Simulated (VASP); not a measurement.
A run of VASP 6.6.1:

File INCAR:

```
ALGO = Normal
EDIFF = 1E-6
ENCUT = 600
GGA = PS
GGA_COMPAT = False
ISIF = 2
ISMEAR = 0
IVDW = 12
LASPH = True
LCHARG = False
LREAL = False
LWAVE = False
NBANDS = 14
NELM = 120
PREC = Accurate
SIGMA = 0.05
```

Contents of KPOINTS:

```
k-points
0
Gamma
  8 8 8
```

File POSCAR:

```
HfC
1.0
    0.0000000000      2.2725951632      2.2725951632
    2.2725951632      0.0000000000      2.2725951632
    2.2725951632      2.2725951632      0.0000000000
Hf C
1 1
Direct
    0.5000000000      0.5000000000      0.5000000000
    0.0000000000      0.0000000000      0.0000000000
```

Potentials or basis: VASP PAW PBE potentials, release 64 (Hf_pv, C).

The run is started by

```bash
$ cat potpaw_PBE.64/Hf_pv/POTCAR potpaw_PBE.64/C/POTCAR > POTCAR
$ mpirun -np 1 vasp_std > vasp.out
```

Hardware: 1 thread of Intel Xeon 8481C (shared host).

Task: How long does it take, and how much memory?

Result: Run time: 5.6 s on 1 thread of Intel Xeon 8481C, with other jobs on the host, peak memory 0.17 GiB. Counts: scf iterations 12, k points 29.
